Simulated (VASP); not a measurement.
BN, 4 atoms in the cell. It takes space group P6_3mc (No. 186, hexagonal). The conventional cell has a = 2.536 Å, b = 2.536 Å, c = 4.199 Å, α = 90.00°, β = 90.00°, γ = 120.00°. B (site symmetry 3m) has 4 N at 1.56 to 1.57 Å within 2.1 Å. N (site symmetry 3m) has 4 B at 1.56 to 1.57 Å within 2.1 Å. 

| Item | Value |
| --- | --- |
| Program | VASP 6.6.1 |
| Task | relaxation of cell and atoms |
| Functional | PBE |
| Potentials or basis | VASP PAW PBE potentials, release 64 (B, N) |
| Cutoff | 600 eV |
| k mesh | 9 × 9 × 6 |
| Occupations | gaussian, width 0.1 eV |
| Spin | no spin polarisation |
| Dipole correction | no |
| Further INCAR settings | ALGO = Normal; EDIFF = 1e-07; IBRION = 2; EDIFFG = -0.05; NSW = 100; ISIF = 3 |

Potentials or basis: VASP PAW PBE potentials, release 64 (B, N).

Run with:

```bash
$ cat potpaw_PBE.64/B/POTCAR potpaw_PBE.64/N/POTCAR > POTCAR
$ mpirun -np 1 vasp_std > vasp.out
```

Hardware: 1 thread of Intel Xeon 8481C, on a shared host.

**Question.** Estimate the wall time of this run.

**Answer.** It took 29 s on 1 thread of Intel Xeon 8481C, with other jobs on the host, peak memory 0.14 GiB. Counts: scf iterations 30, k points 48, ion steps 3.
